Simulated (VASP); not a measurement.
Al2BiP, 4 atoms in the cell. Symmetry: P-4m2, No. 115, tetragonal system. Conventional cell: a = 3.985 Å, b = 3.985 Å, c = 5.636 Å, α = 90.00°, β = 90.00°, γ = 90.00°. P (site symmetry -4m2) has 4 Al at 2.44 Å within 3.2 Å. Al (site symmetry 2mm) has 2 P at 2.44 Å and 2 Bi at 2.44 Å within 3.2 Å. Within 3.2 Å of Bi (site symmetry -4m2) lie 4 Al at 2.44 Å. 

| Quantity | Value |
| --- | --- |
| Program | VASP 6.6.1 |
| Task | relaxation of cell and atoms |
| Functional | PBE |
| Potentials or basis | VASP PAW PBE potentials, release 64 (P, Al, Bi_d) |
| Cutoff | 600 eV |
| k mesh | 6 × 6 × 4 |
| Occupations | fermi-dirac, width 0.02 eV |
| Spin | no spin polarisation |
| Dipole correction | no |
| Further INCAR settings | ALGO = Normal; EDIFF = 1e-06; IBRION = 2; EDIFFG = -0.005; NSW = 80; ISIF = 3 |

Potentials or basis: VASP PAW PBE potentials, release 64 (P, Al, Bi_d).

The run is started by

```sh
$ cat potpaw_PBE.64/P/POTCAR potpaw_PBE.64/Al/POTCAR potpaw_PBE.64/Bi_d/POTCAR > POTCAR
$ mpirun -np 1 vasp_std > vasp.out
```

Hardware: 1 thread of Intel(R) Xeon(R) Platinum 8259CL CPU @ 2.50GHz (Skylake/Cascade Lake), with other jobs on the host.

Task: Estimate the wall time of this run.

Result: Wall time 4.6 min on 1 thread of Intel(R) Xeon(R) Platinum 8259CL CPU @ 2.50GHz (Skylake/Cascade Lake), on a shared host, peak memory 0.25 GiB. Counts: scf iterations 87, k points 30, ion steps 13.
